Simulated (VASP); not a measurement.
# Si3N2 (P-3m1) in VASP: relaxation of cell and atoms with PBE

Aim: the relaxation of cell and atoms of Si3N2 with PBE.

Everything below comes from runs of VASP 6.6.1. Logs are shortened: lines on timing, memory, paths and dates and some standing lists are left out, and cuts for length are marked.

### Step 1. The cell of the first run

The structure is trigonal, space group P-3m1 (No. 164). Conventional cell: a = 3.494 Å, b = 3.494 Å, c = 5.436 Å, α = 90.00°, β = 90.00°, γ = 120.00°. Within 3.2 Å of Si (site symmetry -3m) lie 6 N at 2.42 Å and 6 Si at 2.79 Å. Within 2.8 Å of Si (site symmetry 3m) lie 4 N at 2.10 to 2.17 Å and 6 Si at 2.56 to 2.79 Å. N (site symmetry 3m) has 7 Si at 2.10 to 2.42 Å within 2.8 Å.

### Step 2. Relaxation of cell and atoms, PBE

File INCAR:

```
SYSTEM = Si3N2
PREC = Accurate
ENCUT = 1330
EDIFF = 1E-7
ISMEAR = 0
SIGMA = 0.1
LREAL = .FALSE.
LASPH = .TRUE.
NELM = 120
ALGO = Normal
ISIF = 3
LWAVE = .FALSE.
LCHARG = .FALSE.
GGA = PE
IBRION = 2
NSW = 90
EDIFFG = -0.04
GGA_COMPAT = .FALSE.
NELMIN = 4
```

File KPOINTS:

```
regular mesh
0
G
  6 6 4
  0 0 0
```

File POSCAR:

```
Si3N2
1.0
    3.4939161274      0.0000000000      0.0000000000
   -1.7469580637      3.0258201250      0.0000000000
    0.0000000000      0.0000000000      5.4359659546
Si N
3 2
Direct
    0.0000000000      0.0000000000      0.0000000000
    0.3333333333      0.6666666667      0.6450000000
    0.6666666667      0.3333333333      0.3550000000
    0.3333333333      0.6666666667      0.2450000000
    0.6666666667      0.3333333333      0.7550000000
```

Potentials or basis: VASP PAW PBE potentials, release 64 (Si, N_h).

Command:

```sh
$ cat potpaw_PBE.64/Si/POTCAR potpaw_PBE.64/N_h/POTCAR > POTCAR
$ mpirun -np 1 vasp_std > vasp.out
```

OUTCAR:

```text
SYSTEM = Si3N2
   PREC = Accurate
   ENCUT = 1330
   EDIFF = 1E-7
   ISMEAR = 0
   LREAL = .FALSE.
   LASPH = .TRUE.
   NELM = 120
   ISIF = 3
   GGA = PE
   IBRION = 2
   NSW = 90
   EDIFFG = -0.04
   NELMIN = 4

 ion  position               nearest neighbor table
   1  0.000  0.000  0.000-   2 2.79   3 2.79   2 2.79   3 2.79   3 2.79   2 2.79
   2  0.333  0.667  0.645-   5 2.10   5 2.10   5 2.10   4 2.17   3 2.56   3 2.56   3 2.56   1 2.79
                             1 2.79   1 2.79
   3  0.667  0.333  0.355-   4 2.10   4 2.10   4 2.10   5 2.17   2 2.56   2 2.56   2 2.56   1 2.79
                             1 2.79   1 2.79
   4  0.333  0.667  0.245-   3 2.10   3 2.10   3 2.10   2 2.17
   5  0.667  0.333  0.755-   2 2.10   2 2.10   2 2.10   3 2.17

  LATTYP: Found a hexagonal cell.
 ALAT       =     3.4939161274
 C/A-ratio  =     1.5558375635

  Lattice vectors:

 A1 = (   3.4939161274,   0.0000000000,   0.0000000000)
 A2 = (  -1.7469580637,   3.0258201250,   0.0000000000)
 A3 = (   0.0000000000,   0.0000000000,   5.4359659546)

Analysis of symmetry for initial positions (statically):
=====================================================================
 Subroutine PRICEL returns:
 Original cell was already a primitive cell.

 Routine SETGRP: Setting up the symmetry group for a
 hexagonal supercell.

 Subroutine GETGRP returns: Found 12 space group operations
 (whereof 12 operations were pure point group operations)
 out of a pool of 24 trial point group operations.

The static configuration has the point symmetry D_3d.

Analysis of symmetry for dynamics (positions and initial velocities):
=====================================================================
 Subroutine PRICEL returns:
 Original cell was already a primitive cell.

 Routine SETGRP: Setting up the symmetry group for a
 hexagonal supercell.

 Subroutine GETGRP returns: Found 12 space group operations
 (whereof 12 operations were pure point group operations)
 out of a pool of 24 trial point group operations.

The dynamic configuration has the point symmetry D_3d.

 Subroutine INISYM returns: Found 12 space group operations
 (whereof 12 operations are pure point group operations),
 and found     1 'primitive' translations

----------------------------------------------------------------------------------------

                                     Primitive cell

  volume of cell :      57.4688

  direct lattice vectors                    reciprocal lattice vectors
     3.493916127  0.000000000  0.000000000     0.286211793  0.165244456  0.000000000
    -1.746958064  3.025820125  0.000000000     0.000000000  0.330488912  0.000000000
     0.000000000  0.000000000  5.435965955     0.000000000  0.000000000  0.183959945

[... 129 lines left out ...]

 number of electron      22.0000000 magnetization

 Free energy of the ion-electron system (eV)
  ---------------------------------------------------
  ext. energy  EPLUGINS =         0.00000000
  ---------------------------------------------------
  free energy    TOTEN  =       -26.64470024 eV

  energy without entropy =      -26.63457397  energy(sigma->0) =      -26.63963711

------------------------ aborting loop because EDIFF is reached ----------------------------------------

  FORCE on cell =-STRESS in cart. coord.  units (eV):
  Direction    XX          YY          ZZ          XY          YZ          ZX
  --------------------------------------------------------------------------------------
  -------------------------------------------------------------------------------------
  Total        3.9122734      3.9122734      5.0046830      0.0000000      0.0000000      0.0000000
  in kB      109.0705412    109.0705412    139.5259037      0.0000000      0.0000000      0.0000000
  external PRESSURE =     119.2223287 kB  Pullay stress =       0.0000000 kB
[... 98 lines left out ...]
  FREE ENERGIE OF THE ION-ELECTRON SYSTEM (eV)
  ---------------------------------------------------
  free  energy   TOTEN  =       -26.9604928799 eV

  energy  without entropy=      -26.9501291227  energy(sigma->0) =      -26.95531100

 E-fermi :  10.2357     XC(G=0): -11.5235

 val. band max:       10.1337492553   @ k =   0.0000   0.0000   0.0000
 cond. band min:      10.2576161844   @ k =  -0.1667   0.5000   0.2500
 fundamental gap:      0.1238669291
 Fermi energy:        10.2357056985

 k-point     1 :       0.0000    0.0000    0.0000
  band No.  band energies     occupation
      1      -9.3810      2.00000
      2      -8.3292      2.00000
      3      -1.9641      2.00000
      4       2.7637      2.00000
      5       3.7120      2.00000
      6       5.7594      2.00000
      7       5.7594      2.00000
      8       6.1757      2.00000
      9       6.1757      2.00000
     10      10.1337      1.85066
     11      11.9770      0.00000
     12      14.1237      0.00000
     13      16.2164      0.00000
     14      16.2164      0.00000
[... 401 lines left out ...]
      2      -6.0946      2.00000
      3       0.4835      2.00000
      4       0.4835      2.00000
      5       1.0296      2.00000
      6       1.5757      2.00000
      7       5.7863      2.00000
      8       6.0268      2.00000
      9       6.0268      2.00000
     10       6.4436      2.00000
     11       6.4436      2.00000
     12       9.4158      2.00000
     13      12.4379      0.00000
     14      12.4379      0.00000
     15      16.1427      0.00000

[... ionic steps 4 to 29 ...]

--------------------------------------- Ionic step       30  -------------------------------------------

 number of electron      22.0000001 magnetization

------------------------ aborting loop because EDIFF is reached ----------------------------------------
[... 73 lines left out ...]
--------------------------------------- Ionic step       32  -------------------------------------------

 number of electron      22.0000001 magnetization

 Free energy of the ion-electron system (eV)
  ---------------------------------------------------
  ext. energy  EPLUGINS =         0.00000000
  ---------------------------------------------------
  free energy    TOTEN  =       -34.11924064 eV

  energy without entropy =      -34.11339554  energy(sigma->0) =      -34.11631809

 E-fermi :   8.4038     XC(G=0): -10.9039

 val. band max:        8.3604228972   @ k =  -0.1667   0.5000   0.2500
 cond. band min:       8.5467853665   @ k =   0.5000  -0.0000   0.0000
 fundamental gap:      0.1863624693
 Fermi energy:         8.4038330694

 k-point     1 :       0.0000    0.0000    0.0000
  band No.  band energies     occupation
      1     -10.2367      2.00000
      2     -10.0061      2.00000
      3      -3.4995      2.00000
      4       0.5198      2.00000
      5       2.9486      2.00000
      6       4.9772      2.00000
      7       4.9772      2.00000
      8       5.0321      2.00000
      9       5.0321      2.00000
     10       7.3597      2.00000
     11      10.1526      0.00000
     12      13.5417      0.00000
     13      15.1815      0.00000
     14      15.1815      0.00000
[... 445 lines left out ...]
  FREE ENERGIE OF THE ION-ELECTRON SYSTEM (eV)
  ---------------------------------------------------
  free  energy   TOTEN  =       -34.1192406411 eV

  energy  without entropy=      -34.1133955414  energy(sigma->0) =      -34.11631809

 reached required accuracy - stopping structural energy minimisation
```

OSZICAR:

```text
N       E                     dE             d eps       ncg     rms          rms(c)
DAV:   1     0.127390529985E+03    0.12739E+03   -0.17877E+04   720   0.278E+03
DAV:   2    -0.124366447740E+02   -0.13983E+03   -0.13666E+03   942   0.303E+02
DAV:   3    -0.279200247709E+02   -0.15483E+02   -0.15224E+02  1099   0.890E+01
DAV:   4    -0.283179619120E+02   -0.39794E+00   -0.39726E+00   769   0.153E+01
[... 341 lines left out ...]
DAV:   4    -0.341192417187E+02    0.41931E-05   -0.11787E-05   916   0.236E-02    0.386E-03
DAV:   5    -0.341192409079E+02    0.81079E-06   -0.25011E-06   958   0.120E-02    0.218E-03
DAV:   6    -0.341192407518E+02    0.15617E-06   -0.16464E-07   396   0.351E-03    0.917E-04
DAV:   7    -0.341192406486E+02    0.10314E-06   -0.35200E-08   360   0.166E-03    0.347E-04
DAV:   8    -0.341192406411E+02    0.74756E-08   -0.21750E-08   360   0.120E-03
  32 F= -.34119241E+02 E0= -.34116318E+02  d E =-.552829E-03
```

CONTCAR:

```text
Si3N2
   1.00000000000000
     2.8664210205165661    0.0000000000000000    0.0000000000000000
    -1.4332105102582831    2.4823934216999621   -0.0000000000000001
     0.0000000000000001    0.0000000000000002    8.3259557594013511
  Si              N
     3     2
Direct
     0.0000000000000000    0.0000000000000000    0.0000000000000000
     0.3333333332999970    0.6666666667000030    0.7401406043980047
     0.6666666667000030    0.3333333332999970    0.2598593956019952
     0.3333333332999970    0.6666666667000030    0.3313165244610879
     0.6666666667000030    0.3333333332999970    0.6686834755389118

  0.00000000E+00  0.00000000E+00  0.00000000E+00
  0.00000000E+00  0.00000000E+00  0.00000000E+00
  0.00000000E+00  0.00000000E+00  0.00000000E+00
  0.00000000E+00  0.00000000E+00  0.00000000E+00
  0.00000000E+00  0.00000000E+00  0.00000000E+00
```

Run time: 35 min. Hardware: 1 thread of Intel Xeon Platinum 8259CL at 2.50GHz (Skylake/Cascade Lake), shared host; peak memory 0.41 GiB.

Results:

| Item | Value |
| --- | --- |
| Free energy | -34.1192 eV |
| Relaxed volume | 11.85 Å³/atom |
| Relaxed cell | a = 2.866 Å, b = 2.866 Å, c = 8.326 Å, α = 90.00°, β = 90.00°, γ = 120.00° |
| Space group after relaxing (to 0.1 Å) | P-3m1 (No. 164) |
| Energy gained by relaxing | 1494.9 meV/atom |
| Ionic steps | 32 |
| Pressure after relaxing | -0.1 GPa |
| Largest force after relaxing | 0.031 eV/Å |
| Band gap on the k mesh | zero (bands 11 and 12 overlap by 3.36 eV) |

Forces on the atoms (eV/Å):
```
Si   0.000  0.000  0.000
Si   0.000  0.000 -0.009
Si   0.000  0.000  0.009
N    0.000  0.000 -0.031
N    0.000  0.000  0.031
```

Stress tensor (GPa, compression positive):
```
-0.25  0.00  0.00
 0.00 -0.25  0.00
 0.00  0.00  0.32
```

The path:
| step | energy change (eV) | largest force (eV/Å) | pressure (GPa) | volume (Å³) |
| --- | --- | --- | --- | --- |
| 1 | 0.0000 | 0.9861 | 11.92 | 57.47 |
| 2 | -0.3157 | 0.9555 | -2.30 | 64.88 |
| 3 | -0.3158 | 0.9574 | -2.39 | 64.94 |
| 4 | -0.5104 | 1.5133 | -2.92 | 65.20 |
| 5 | -1.4483 | 2.7600 | -9.40 | 65.95 |
| 6 | -2.9130 | 1.7301 | -20.90 | 67.29 |
| 7 | -2.9382 | 1.8009 | -20.90 | 67.20 |
| 8 | -2.9970 | 2.0240 | -20.85 | 66.92 |
| 9 | -3.0333 | 2.5177 | -20.48 | 66.35 |
| 10 | -3.1099 | 2.5177 | -20.19 | 65.98 |
| 11 | -3.3355 | 2.5170 | -19.22 | 64.89 |
| 12 | -3.7661 | 2.5175 | -16.87 | 62.73 |
| 13 | -4.5220 | 2.5400 | -10.31 | 58.52 |
| 14 | -5.4136 | 2.1313 | 13.86 | 50.54 |
| 15 | -5.8906 | 1.2186 | 14.38 | 50.51 |
| 16 | -6.4846 | 1.2798 | 23.41 | 50.07 |
| 17 | -6.9901 | 0.8937 | 7.52 | 53.82 |
| 18 | -7.1288 | 0.6292 | -2.37 | 57.07 |
| 19 | -7.1303 | 0.6989 | -3.47 | 57.50 |
| 20 | -7.2037 | 0.6217 | -1.99 | 57.51 |
| 21 | -7.2553 | 0.6809 | 0.79 | 57.49 |
| 22 | -7.2561 | 0.6924 | 1.22 | 57.48 |
| 23 | -7.3007 | 0.5184 | -0.05 | 57.90 |
| 24 | -7.3788 | 0.7481 | -3.38 | 59.18 |
| 25 | -7.3894 | 0.8818 | -4.73 | 59.79 |
| 26 | -7.4213 | 0.6948 | -3.36 | 59.50 |
| 27 | -7.4678 | 0.1082 | 1.22 | 58.64 |
| 28 | -7.4681 | 0.0597 | 1.72 | 58.56 |
| 29 | -7.4723 | 0.0369 | 1.11 | 58.78 |
| 30 | -7.4740 | 0.0147 | 0.43 | 59.05 |
| 31 | -7.4744 | 0.0117 | 0.14 | 59.16 |
| 32 | -7.4745 | 0.0309 | -0.06 | 59.24 |

Final structure:
```cif
data_structure
_symmetry_space_group_name_H-M 'P 1'
_symmetry_Int_Tables_number 1
_cell_length_a 2.8664
_cell_length_b 2.8664
_cell_length_c 8.3260
_cell_angle_alpha 90.000
_cell_angle_beta 90.000
_cell_angle_gamma 120.000
_cell_volume 59.24
loop_
_atom_site_label
_atom_site_type_symbol
_atom_site_fract_x
_atom_site_fract_y
_atom_site_fract_z
_atom_site_occupancy
Si1 Si 0.00000 0.00000 0.00000 1
Si2 Si 0.33333 0.66667 0.74014 1
Si3 Si 0.66667 0.33333 0.25986 1
N1 N 0.33333 0.66667 0.33132 1
N2 N 0.66667 0.33333 0.66868 1
```

Levels at points of the mesh, in eV from the Fermi level:
```csv
k point,band 7,band 8,band 9,band 10,band 11,band 12,band 13,band 14,band 15
"(0.00, 0.00, 0.00)",-3.43,-3.37,-3.37,-1.04,1.75,5.14,6.78,6.78,7.16
"(0.50, 0.00, 0.00)",-4.89,-4.77,-3.55,-3.01,-1.34,0.14,2.94,3.41,3.79
"(0.00, 0.00, 0.50)",-3.42,-3.37,-3.37,-2.54,2.55,5.18,6.70,6.80,6.80
"(0.50, 0.00, 0.50)",-4.88,-4.79,-4.13,-3.19,-0.73,0.28,2.99,3.28,3.81
```

Caveat: a cell axis changed by over 15 % at a fixed basis, so the end point is rough.

The gap in the log of VASP goes by the Fermi energy; the results here count the filled bands.